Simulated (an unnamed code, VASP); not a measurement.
## C in VASP and in the unnamed code

INCAR

```
SYSTEM = C
  PREC = Accurate
  ENCUT = 520
  EDIFF = 1E-6
  ISMEAR = 0
  SIGMA = 0.15
  LREAL = .False.
  LASPH = .True.
  NELM = 100
  ALGO = Normal
  ISIF = 2
  LWAVE = .False.
  LCHARG = .True.
  GGA = PS
  LELF = .True.
  LVHAR = .True.
  NBANDS = 16
```

KPOINTS

```
Automatic mesh
0
Gamma
  18 18 6
  0 0 0
```

POSCAR

```
C
1.0
    1.2868910834     -2.1290849524      0.0000000000
    1.2868910834      2.1290849524      0.0000000000
    0.0000000000      0.0000000000      7.3778182888
C
4
Direct
    0.0833216498      0.9166783502      0.7498439858
    0.5833216498      0.4166783502      0.2501560142
    0.9166783502      0.0833216498      0.2501560142
    0.4166783502      0.5833216498      0.7498439858
```

Input for the unnamed code:

```yaml
crystal:
  lattice:
    - [1.2868910834, -2.1290849524, 0.0]
    - [1.2868910834, 2.1290849524, 0.0]
    - [0.0, 0.0, 7.3778182888]
  atoms:
    - { symbol: C, position: [0.0833216498, 0.9166783502, 0.7498439858] }
    - { symbol: C, position: [0.5833216498, 0.4166783502, 0.2501560142] }
    - { symbol: C, position: [0.9166783502, 0.0833216498, 0.2501560142] }
    - { symbol: C, position: [0.4166783502, 0.5833216498, 0.7498439858] }
basis:
  ecutwfc: 520.0
kpoints:
  mp_grid: { grid: [18, 18, 6] }
hamiltonian:
  xc: pbesol
  pseudopotentials: { kind: paw, paw: { folder: soft_1 } }
scf:
  occupations: { method: gaussian, width: 0.15 }
output:
  forces: true
  stress: true
  eigenvalues: true
  write_density: true
  write_potential: true
  elf: true
  volumetric_format: npy
```

Change from the starting cell: normal strain along x +0.0467, normal strain along y +0.0000.

Alike in both runs: task single point; functional PBEsol; k mesh 18 × 18 × 6; occupations gaussian, width 0.15 eV; no spin polarisation.

|  | VASP | unnamed code |
| --- | --- | --- |
| version | VASP 6.6.1 | unnamed code |
| potentials or method | VASP PAW PBE potentials, release 64 (C) | scalar-relativistic, plane waves, PAW |
| plane-wave cutoff (eV) | 520 | 520 |
| valence electrons in the cell | 16 | 16 |

|  | VASP | unnamed code | unnamed code less VASP |
| --- | --- | --- | --- |
| gap on the k mesh at the Fermi level (eV) | none | none | - |
| pressure (GPa) | -14.8 | -15.4 | -0.59 |
| traceless stress, the component that is largest in VASP (GPa) | -24.12 | -24.38 | -0.260 |
| rms of the force components (eV/Å) | 0.211 | 0.204 | -0.0078 |

VASP's potentials were made for PBE, not for PBEsol, and the unnamed code warns of the same on its side. Atom by atom the forces differ by 0.008 eV/Å (rms over components). A gap of «none» marks a metal or a gap that the smearing closes. With one functional, cell and mesh, what is left measures potentials, basis and numerics.

Run times:

- unnamed code: 19 s of wall time on 2 threads of an Arm Neoverse N1, started by `dft run input.yaml --threads 2 --pin off --max-ram 4096MiB --backend cpu --events-out ev --progress --plain --runs-dir out`.

Each time is that of a single run on a shared host, so it is rough. A time includes anything else that the run computed. The unnamed code was a development build.
